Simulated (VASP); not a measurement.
MnAs:

```
Mn As
1.0
     3.71000    0.00000    0.00000
    -1.85500    3.21295    0.00000
     0.00000    0.00000    5.69100
Mn As
2 2
Cartesian
  0.0000 0.0000 0.0000
  0.0000 0.0000 2.8455
  0.0000 2.1420 1.4227
  1.8550 1.0710 4.2683
```

Base run:

* Program: VASP 6.6.1
* Functional: PBE
* Potentials or basis: VASP PAW PBE potentials, release 64 (Mn_pv, As)
* Cutoff: 520 eV
* k mesh: 10 × 10 × 6
* Occupations: fermi-dirac, width 0.05 eV
* Spin: collinear spin, ferromagnetic start
* Starting moments: [4.5, 4.5, 0.0, 0.0] μB

Its results: pressure -3.4 GPa; net moment 6.26 μB per cell; site moments Mn +3.19; As -0.12 μB.

**Question.** The run is repeated on the same cell with these changes: spin from collinear spin, ferromagnetic start to collinear spin, antiferromagnetic start; moments at the start from [4.5, 4.5, 0.0, 0.0] to [4.5, -4.5, 0.0, 0.0]. What comes out?

**Answer.** Pressure -5.4 GPa; net moment 0.00 μB per cell; site moments Mn +3.03, -3.03; As +0.00 μB.

Caveats: the cell stands under tension; the run started ferromagnetic, and an antiferromagnetic order may lie lower in energy (at least some runs); the antiferromagnetic order is the one typed at the start, and another may lie lower (at least some runs).

Run times: of two timed runs behind this (PBE single point; inputs of 4 atoms), the shorter needed 2.1 min of wall time and the longer 2.2 min, on one MPI rank of AMD EPYC 9R45 (Zen 5). Launch command: `mpirun -np 1 vasp_std > vasp.out`. The hosts were shared, so the times are rough.
